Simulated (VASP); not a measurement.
Set up this calculation in VASP 6.6.1, as the native input.

```yaml
Task: single point
Functional: PBE
Potentials_or_basis: VASP PAW PBE potentials, release 64 (Ru_pv)
Cutoff: 500 eV
k_mesh: 8 × 8 × 8
Occupations: gaussian, width 0.1 eV
Spin: no spin polarisation
Dipole_correction: no
Further_INCAR_settings: ALGO = Normal; EDIFF = 1e-06; NBANDS = 13
```

The structure of Ru lies in POSCAR:

```
Ru
1.0
   -1.4909806600      1.4909806600      1.4909806600
    1.4909806600     -1.4909806600      1.4909806600
    1.4909806600      1.4909806600     -1.4909806600
Ru
1
Direct
    0.0000000000      0.0000000000      0.0000000000
```

This isn't the form of Ru at room conditions, which is hcp.

One way to write it, as run:

INCAR

```
ALGO = Normal
EDIFF = 1E-6
ENCUT = 500
GGA = PE
GGA_COMPAT = False
ISIF = 2
ISMEAR = 0
LASPH = True
LCHARG = False
LREAL = False
LWAVE = False
NBANDS = 13
NELM = 120
PREC = Accurate
SIGMA = 0.1
```

KPOINTS

```
k-points
0
Gamma
  8 8 8
```

Potentials or basis: VASP PAW PBE potentials, release 64 (Ru_pv).

Launch:

```console
$ cat potpaw_PBE.64/Ru_pv/POTCAR > POTCAR
$ mpirun -np 1 vasp_std > vasp.out
```

It gave:

* Pressure: 23.1 GPa
* Band gap on the k mesh: zero (bands 7 and 8 overlap by 3.41 eV)

Caveat: the k points lie up to 0.37 Å⁻¹ apart, too coarse for converged energies and pressures of a metal.

It took 4.5 s on 1 thread of Intel Xeon 8481C (shared host), peak memory 0.12 GiB.
